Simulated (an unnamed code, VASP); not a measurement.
# P: VASP beside the unnamed code

INCAR

```
PREC = Accurate
ENCUT = 520
EDIFF = 1E-7
ISMEAR = 0
SIGMA = 0.05
LREAL = False
LASPH = True
NELM = 100
ALGO = Normal
ISIF = 2
LWAVE = False
LCHARG = False
LDIPOL = True
IDIPOL = 3
DIPOL = 0.5 0.5 0.400
GGA = PE
IVDW = 12
NBANDS = 30
```

The input KPOINTS:

```
Automatic mesh
0
Gamma
  8 6 1
```

The input POSCAR:

```
P
1.0
    3.2961869271      0.0000000000      0.0000000000
    0.0000000000      4.4391555608      0.0000000000
    0.0000000000      0.0000000000     21.7461973993
P
8
Direct
    0.5000000000      0.9174951521      0.2069327302
    0.0000000000      0.5825048479      0.2069327302
    0.5000000000      0.0825048479      0.3045635326
    0.0000000000      0.4174951521      0.3045635326
    1.0000000000      0.5825048479      0.4958613454
    0.5000000000      0.2475145437      0.4958613454
    1.0000000000     -0.2524854563      0.5934921477
    0.5000000000      0.0825048479      0.5934921477
```

Input for the unnamed code:

```yaml
crystal:
  lattice:
    - [3.2961869271, 0.0, 0.0]
    - [0.0, 4.4391555608, 0.0]
    - [0.0, 0.0, 21.7461973993]
  atoms:
    - { symbol: P, position: [0.5, 0.9174951521, 0.2069327302] }
    - { symbol: P, position: [0.0, 0.5825048479, 0.2069327302] }
    - { symbol: P, position: [0.5, 0.0825048479, 0.3045635326] }
    - { symbol: P, position: [0.0, 0.4174951521, 0.3045635326] }
    - { symbol: P, position: [1.0, 0.5825048479, 0.4958613454] }
    - { symbol: P, position: [0.5, 0.2475145437, 0.4958613454] }
    - { symbol: P, position: [1.0, -0.2524854563, 0.5934921477] }
    - { symbol: P, position: [0.5, 0.0825048479, 0.5934921477] }
basis:
  ecutwfc: 420
kpoints:
  mp_grid: { grid: [8, 6, 1] }
hamiltonian:
  xc: pbe
  dispersion: d3bj
scf:
  occupations: { method: gaussian, width: 0.05 }
output:
  forces: true
  eigenvalues: true
efield:
  axis: 3
  dipole_correction: true
  ramp_width: 0.04
```

Alike in both runs: task single point; functional PBE; dispersion D3(BJ); k mesh 8 × 6 × 1; occupations gaussian, width 0.05 eV; no spin polarisation.

|  | VASP | unnamed code |
| --- | --- | --- |
| version | VASP 6.6.1 | unnamed code |
| potentials or method | VASP PAW PBE potentials, release 64 (P) | scalar-relativistic, plane waves, PAW |
| plane-wave cutoff (eV) | 520 | 420 |
| valence electrons in the cell | 40 | 40 |

```csv
,VASP,unnamed code,unnamed code less VASP
gap on the k mesh at the Fermi level (eV),0.45,0.44,-0.014
least direct gap on the mesh (eV),0.45,0.44,-0.014
rms of the force components (eV/Å),0.030,0.030,-0.0002
```

Atom by atom the forces differ by 0.031 eV/Å (rms over components).

How long it took:

- unnamed code: 20 s of wall time on 1 thread of an Arm Neoverse V1, started by `dft run input.yaml --threads 1 --pin off --max-ram 3072MiB --backend cpu --events-out ev --progress --plain --runs-dir out`.

Each time is that of a single run on a host shared with other jobs, which can slow it. A run may also have computed things that aren't shown. The unnamed code was a development build. These times show the scale of the cost.
